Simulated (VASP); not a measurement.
# TaS2 (P-3m1) in VASP: single point with PBE+D3(BJ)

Aim: the single point of TaS2 with PBE+D3(BJ).

Program: VASP 6.6.1. These are calculated values, not measurements. Logs are shortened: lines on timing, memory, paths and dates and some standing lists are left out, and cuts for length are marked.

## Step 1: The cell of the first run

It takes space group P-3m1 (No. 164, trigonal). Conventional cell: a = 3.328 Å, b = 3.328 Å, c = 5.787 Å, α = 90.00°, β = 90.00°, γ = 120.00°. Within 3.4 Å of Ta (site symmetry -3m) lie 6 S at 2.47 Å and 6 Ta at 3.33 Å. Within 3.4 Å of S (site symmetry 3m) lie 3 Ta at 2.47 Å and 9 S at 3.31 to 3.33 Å.

## Step 2: Single point, PBE+D3(BJ)

INCAR

```
PREC     = Accurate       # precision mode
ENCUT    = 500            # plane-wave cutoff, eV
EDIFF    = 1E-6           # SCF threshold, eV
ISMEAR   = 0              # smearing method
SIGMA    = 0.15           # smearing width, eV
LREAL    = F              # projectors in reciprocal space
LASPH    = T              # aspherical terms in the spheres
NELM     = 120            # most SCF steps
ALGO     = Normal         # electronic algorithm
ISIF     = 2              # what is computed and relaxed
LWAVE    = F              # write WAVECAR
LCHARG   = F              # write CHGCAR
GGA      = PE             # functional
IVDW     = 12             # dispersion correction
NBANDS   = 32             # bands
GGA_COMPAT= F
```

KPOINTS

```
regular mesh
0
Gamma
  13 13 4
```

POSCAR

```
TaS2
1.0
   -3.3283270127      0.0000000000      0.0000000000
   -1.6641635063     -2.8824157451      0.0000000000
    0.0000000000      0.0000000000     11.5736721893
Ta S
2 4
Direct
    0.0000000000      1.0000000000      0.5000000000
    0.0000000000      1.0000000000      0.0000000000
    0.3333333333      0.3333333333      0.1334992253
    0.3333333333      0.3333333333      0.6334992253
    0.6666666667      0.6666666667      0.3665007747
    0.6666666667      0.6666666667      0.8665007747
```

Potentials or basis: VASP PAW PBE potentials, release 64 (Ta_pv, S).

The run is started by

```sh
$ cat potpaw_PBE.64/Ta_pv/POTCAR potpaw_PBE.64/S/POTCAR > POTCAR
$ mpirun -np 1 vasp_std > vasp.out
```

OUTCAR:

```text
PREC = Accurate
   ENCUT = 500
   EDIFF = 1E-6
   ISMEAR = 0
   LREAL = F
   LASPH = T
   NELM = 120
   ISIF = 2
   GGA = PE
   IVDW = 12
 IVDW          = 12

 ion  position               nearest neighbor table
   1  0.000  0.000  0.500-   4 2.47   5 2.47   5 2.47   4 2.47   5 2.47   4 2.47
   2  0.000  0.000  0.000-   3 2.47   6 2.47   6 2.47   3 2.47   6 2.47   3 2.47
   3  0.333  0.333  0.133-   2 2.47   2 2.47   2 2.47
   4  0.333  0.333  0.633-   1 2.47   1 2.47   1 2.47
   5  0.667  0.667  0.367-   1 2.47   1 2.47   1 2.47
   6  0.667  0.667  0.867-   2 2.47   2 2.47   2 2.47

  LATTYP: Found a hexagonal cell.
 ALAT       =     3.3283270127
 C/A-ratio  =     3.4773242368

  Lattice vectors:

 A1 = (   1.6641635063,   2.8824157451,   0.0000000000)
 A2 = (  -3.3283270127,   0.0000000000,   0.0000000000)
 A3 = (   0.0000000000,   0.0000000000,  11.5736721893)

Analysis of symmetry for initial positions (statically):
=====================================================================
 Subroutine PRICEL returns following result:

  LATTYP: Found a hexagonal cell.
 ALAT       =     3.3283270127
 C/A-ratio  =     1.7386621184

  Lattice vectors:

 A1 = (   1.6641635063,   2.8824157451,   0.0000000000)
 A2 = (  -3.3283270127,   0.0000000000,   0.0000000000)
 A3 = (   0.0000000000,   0.0000000000,   5.7868360946)

   2 primitive cells build up your supercell.

 Routine SETGRP: Setting up the symmetry group for a
 hexagonal supercell.

 Subroutine GETGRP returns: Found 12 space group operations
 (whereof 12 operations were pure point group operations)
 out of a pool of 24 trial point group operations.

The static configuration has the point symmetry D_3d.

Analysis of symmetry for dynamics (positions and initial velocities):
=====================================================================
 Subroutine PRICEL returns following result:

  LATTYP: Found a hexagonal cell.
 ALAT       =     3.3283270127
 C/A-ratio  =     1.7386621184

  Lattice vectors:

 A1 = (   1.6641635063,   2.8824157451,   0.0000000000)
 A2 = (  -3.3283270127,   0.0000000000,   0.0000000000)
 A3 = (   0.0000000000,   0.0000000000,   5.7868360946)

   2 primitive cells build up your supercell.

 Routine SETGRP: Setting up the symmetry group for a
 hexagonal supercell.

 Subroutine GETGRP returns: Found 12 space group operations
 (whereof 12 operations were pure point group operations)
 out of a pool of 24 trial point group operations.

The dynamic configuration has the point symmetry D_3d.

 Subroutine INISYM returns: Found 12 space group operations
 (whereof 12 operations are pure point group operations),
 and found     2 'primitive' translations

----------------------------------------------------------------------------------------

                                     Primitive cell

  volume of cell :      55.5167

  direct lattice vectors                    reciprocal lattice vectors
     1.664163506  2.882415745  0.000000000     0.000000000  0.346931216  0.000000000
    -3.328327013  0.000000000  0.000000000    -0.300451247  0.173465608  0.000000000
     0.000000000  0.000000000  5.786836095     0.000000000  0.000000000  0.172806000

  length of vectors
     3.328327013  3.328327013  5.786836095     0.346931216  0.346931216  0.172806000

  position of ions in fractional coordinates (direct lattice)
     0.000000000  0.000000000  0.000000000
     0.666666667  0.333333333  0.266998451
     0.333333333  0.666666667  0.733001549

  ion indices of the primitive-cell ions
   primitive index   ion index
                 1           1
                 2           4
                 3           5

----------------------------------------------------------------------------------------

 KPOINTS: regular mesh

Automatic generation of k-mesh.
 Grid dimensions read from file:
 generate k-points for:   13   13    4

 Generating k-lattice:

  Cartesian coordinates                     Fractional coordinates (reciprocal lattice)
    -0.023111634  0.013343508  0.000000000     0.076923077 -0.000000000  0.000000000
     0.000000000 -0.026687017  0.000000000     0.000000000  0.076923077  0.000000000
     0.000000000  0.000000000  0.021600750     0.000000000  0.000000000  0.250000000

  Length of vectors
     0.026687017  0.026687017  0.021600750

  Shift w.r.t. Gamma in fractional coordinates (k-lattice)
     0.000000000  0.000000000  0.000000000

 Subroutine IBZKPT returns following result:
 ===========================================

 Found     77 irreducible k-points:

 Following reciprocal coordinates:
            Coordinates               Weight
  0.000000  0.000000  0.000000      1.000000
  0.076923  0.000000  0.000000      6.000000
  0.153846  0.000000  0.000000      6.000000
  0.230769  0.000000  0.000000      6.000000
  0.307692  0.000000  0.000000      6.000000
  0.384615 -0.000000  0.000000      6.000000
[... 16 lines left out ...]
  0.076923  0.000000  0.250000      6.000000
  0.076923  0.076923  0.250000      6.000000
 [... further k-points ...]
   k-points           NKPTS =     77   k-points in BZ     NKDIM =     77   number of bands    NBANDS=     32
   number of dos      NEDOS =    301   number of ions     NIONS =      6
   total plane-waves  NPLWV =  48384
   dimension x,y,z NGX =    24 NGY =   24 NGZ =   84
   dimension x,y,z NGXF=    48 NGYF=   48 NGZF=  168
   ions per type =               2   4
   NGX,Y,Z   is equivalent  to a cutoff of  11.99, 11.99, 12.07 a.u.
   NGXF,Y,Z  is equivalent  to a cutoff of  23.98, 23.98, 24.13 a.u.
 SYSTEM =  unknown system
   PREC   = accura    normal or accurate (medium, high low for compatibility)
   ISTART =      0    job   : 0-new  1-cont  2-samecut
   ICHARG =      2    charge: 1-file 2-atom 10-const
   ISPIN  =      1    spin polarized calculation?
   LNONCOLLINEAR =      F non collinear calculations
   LSORBIT =      F    spin-orbit coupling
   LASPH  =      T    aspherical Exc in radial PAW
   ENCUT  =  500.0 eV  36.75 Ry    6.06 a.u.   6.07  6.07 21.10*2*pi/ulx,y,z
   NELM   =    120;   NELMIN=  2; NELMDL= -5     # of ELM steps
   EDIFF  = 0.1E-05   stopping-criterion for ELM
   LREAL  =      F    real-space projection
   EDIFFG = 0.1E-04   stopping-criterion for IOM
   NSW    =      0    number of steps for IOM
   IBRION =     -1    ionic relax: 0-MD 1-quasi-New 2-CG
   NFREE  =      0    steps in history (QN), initial steepest desc. (CG)
   ISIF   =      2    stress and relaxation
   ISYM   =      2    0-nonsym 1-usesym 2-fastsym
   POTIM  = 0.5000    time-step for ionic-motion
   TEBEG  =    0.0;   TEEND  =   0.0 temperature during run
   PSTRESS=    0.0 pullay stress
   NELECT =      46.0000    total number of electrons
   NUPDOWN=      -1.0000    fix difference up-down
   EMIN   =  10.00;   EMAX   =-10.00  energy-range for DOS
   EFERMI =   0.00;   METHOD = LEGACY
   ISMEAR =     0;   SIGMA  =   0.15  broadening in eV -4-tet -1-fermi 0-gaus
   EFERMI_NEDOS =   21; number of points for ismear=-14 and -15
   IALGO  =     38    algorithm
   IMIX   =      4    mixing-type and parameters
     AMIX     =   0.40;   BMIX     =  1.00
     AMIX_MAG =   1.60;   BMIX_MAG =  1.00
  volume/ion in A,a.u.               =      18.51       124.88
  Fermi-wavevector in a.u.,A,eV,Ry     =   1.220421  2.306260 20.264875  1.489426
  Thomas-Fermi vector in A             =   2.355639
   LORBIT       =      0    0 simple, 1 ext, 2 COOP (PROOUT), +10 PAW based schemes
   GGA     = PE    functional components
   LHFCALC =     F    Hartree Fock is set to
   AEXX    =    0.0000 exact exchange contribution
   IVDW    =    12    specifies the selected vdW correction
   LEPSILON=     F    determine dielectric tensor
   LRPA    =     F    only Hartree local field effects (RPA)
 non-spin polarized calculation
 Gauss-broadening in eV      SIGMA  =   0.15
  energy-cutoff  :      500.00
  volume of cell :      111.03
 maximum number of plane-waves:      2854
   NGX = 13   NGY = 13   NGZ = 43

 number of electron      45.9999996 magnetization

 Free energy of the ion-electron system (eV)
  ---------------------------------------------------
  ext. energy  EPLUGINS =         0.00000000
  ---------------------------------------------------
  free energy    TOTEN  =       -46.17191917 eV

  energy without entropy =      -46.14195515  energy(sigma->0) =      -46.15693716

 E-fermi :   5.9410     XC(G=0): -10.7542

 val. band max:        5.9389718898   @ k =   0.2308   0.0769   0.5000
 cond. band min:       5.9755957990   @ k =   0.2308   0.3846   0.2500
 fundamental gap:      0.0366239092
 Fermi energy:         5.9410198763

 k-point     1 :       0.0000    0.0000    0.0000
  band No.  band energies     occupation
      1     -29.3109      2.00000
      2     -29.3106      2.00000
      3     -29.2830      2.00000
      4     -29.2830      2.00000
      5     -29.2830      2.00000
      6     -29.2830      2.00000
[... 24 lines left out ...]
     31      10.2171      0.00000
     32      10.2171      0.00000

 k-point     2 :       0.0769    0.0000    0.0000
  band No.  band energies     occupation
      1     -29.3075      2.00000
      2     -29.3072      2.00000
      3     -29.3009      2.00000
      4     -29.3009      2.00000
      5     -29.2871      2.00000
      6     -29.2871      2.00000
[... 24 lines left out ...]
     31       9.8835      0.00000
     32      10.1455      0.00000
[... 733 lines left out ...]
     31       9.9359      0.00000
     32       9.9361      0.00000

 k-point    24 :       0.0769    0.0769    0.2500
  band No.  band energies     occupation
      1     -29.3075      2.00000
      2     -29.3073      2.00000
      3     -29.3009      2.00000
      4     -29.3009      2.00000
      5     -29.2871      2.00000
      6     -29.2871      2.00000
[... 24 lines left out ...]
     31       9.7022      0.00000
     32      10.2091      0.00000

 [... further k-points ...]

------------------------ aborting loop because EDIFF is reached ----------------------------------------

 Edisp (eV)   -2.55542

 E8    (eV) :    -1.0940

  FORCE on cell =-STRESS in cart. coord.  units (eV):
  Direction    XX          YY          ZZ          XY          YZ          ZX
  --------------------------------------------------------------------------------------
  -------------------------------------------------------------------------------------
  Total       0.00045     0.00045    -0.01622    -0.00000    -0.00000     0.00000
  in kB       0.00656     0.00656    -0.23402    -0.00000    -0.00000     0.00000
  external pressure =       -0.07 kB  Pullay stress =        0.00 kB

 VOLUME and BASIS-vectors are now :
 -----------------------------------------------------------------------------
  energy-cutoff  :      500.00
  volume of cell :      111.03
      direct lattice vectors                 reciprocal lattice vectors
    -3.328327013  0.000000000  0.000000000    -0.300451247  0.173465608  0.000000000
    -1.664163506 -2.882415745  0.000000000     0.000000000 -0.346931216  0.000000000
     0.000000000  0.000000000 11.573672189     0.000000000  0.000000000  0.086403000

 POSITION                                       TOTAL-FORCE (eV/Angst)
 -----------------------------------------------------------------------------------
      0.00000      0.00000      5.78684        -0.000000     -0.000000      0.000000
      0.00000      0.00000      0.00000        -0.000000     -0.000000      0.000000
     -1.66416     -0.96081      1.54508        -0.000000      0.000000      0.004023
     -1.66416     -0.96081      7.33191         0.000000     -0.000000      0.004023
     -3.32833     -1.92161      4.24176         0.000000      0.000000     -0.004023
     -3.32833     -1.92161     10.02860         0.000000      0.000000     -0.004023
 -----------------------------------------------------------------------------------
    total drift:                                0.000000      0.000000      0.000000

  FREE ENERGIE OF THE ION-ELECTRON SYSTEM (eV)
  ---------------------------------------------------
  free  energy   TOTEN  =       -48.7273439476 eV

  energy  without entropy=      -48.6973799341  energy(sigma->0) =      -48.71236194
```

Run time: 2.7 min. Hardware: 1 thread of Intel Xeon Platinum 8259CL at 2.50GHz (Skylake/Cascade Lake), shared host; peak memory 0.35 GiB.

Results:

| Property | Result |
| --- | --- |
| Free energy | -48.7273 eV |
| Pressure | 0.0 GPa |
| Largest force | 0.004 eV/Å |
| Band gap on the k mesh | zero (bands 23 and 24 overlap by 2.25 eV) |
| Dispersion energy per atom | -0.426 eV |

Forces in eV/Å, atoms in the order of the input:
```
Ta   0.000  0.000  0.000
Ta   0.000  0.000  0.000
S    0.000  0.000  0.004
S    0.000  0.000  0.004
S    0.000  0.000 -0.004
S    0.000  0.000 -0.004
```

Caveat: spin-orbit coupling is left out, which moves the levels of the heavy elements.

The gap in the log of VASP goes by the Fermi energy; the results here count the filled bands.